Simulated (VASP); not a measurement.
## Zr2N: relaxation of cell and atoms with PBE

The system is Zr2N.

```
Zr N
1.0
     3.26730    0.00000    0.00000
     0.00000    3.26730    0.00000
     0.00000    0.00000    4.50426
Zr N
2 1
Direct
  0.50000 0.50000 0.00000
  0.00000 0.00000 0.50000
  0.50000 0.50000 0.50000
```

The cell was built from a structure type or drawn by symmetry, and may not be a known phase.

```json
{"Program": "VASP 6.6.1", "Task": "relaxation of cell and atoms", "Functional": "PBE", "Potentials or basis": "VASP PAW PBE potentials, release 64 (Zr_sv, N)", "Cutoff": "600 eV", "k mesh": "14 × 14 × 10", "Occupations": "gaussian, width 0.1 eV", "Spin": "no spin polarisation", "Dipole correction": "no", "Further INCAR settings": "ALGO = Normal; EDIFF = 1e-07; IBRION = 2; EDIFFG = -0.01; NSW = 100; ISIF = 3"}
```

```yaml
Relaxed_volume: 16.04 Å³/atom
Relaxed_cell: a = 3.268 Å, b = 3.268 Å, c = 4.505 Å, α = 90.00°, β = 90.00°, γ = 90.00°
Space_group_after_relaxing_to_0.1_Å: P4/mmm (No. 123)
Energy_gained_by_relaxing: 0.0 meV/atom
Ionic_steps: 3
Pressure_after_relaxing: 0.0 GPa
Band_gap_on_the_k_mesh: zero (an odd number of electrons rules out a gap without spin polarisation)
```

Final structure:
```xyz
3
Lattice="3.2678 0.0000 0.0000 0.0000 3.2678 0.0000 0.0000 0.0000 4.5054" Properties=species:S:1:pos:R:3 pbc="T T T"
Zr    1.6339    1.6339    0.0000
Zr    0.0000    0.0000    2.2527
N     1.6339    1.6339    2.2527
```

Levels at points of the mesh, in eV from the Fermi level:
```
           k point  band 11  band 12  band 13  band 14  band 15  band 16  band 17  band 18
(0.00, 0.00, 0.00)    -2.95    -2.47    -2.33    -2.33     0.60     0.60     0.89     2.51
(0.50, 0.00, 0.00)    -4.69    -3.70    -1.14    -1.02    -0.49     2.02     2.46     2.71
(0.50, 0.50, 0.00)    -3.39    -2.83    -2.36    -2.36    -2.32     4.32     4.66     5.03
(0.00, 0.00, 0.50)    -2.83    -2.82    -2.82    -1.49    -0.77     0.92     2.07     2.07
(0.50, 0.00, 0.50)    -5.87    -5.02    -1.56    -0.22     0.62     0.92     3.63     3.98
(0.50, 0.50, 0.50)    -4.09    -4.09    -1.51    -0.74    -0.74     2.28     2.36     2.36
```

It took 8.8 min on 1 thread of Intel Xeon 8259CL (shared host), peak memory 0.35 GiB.
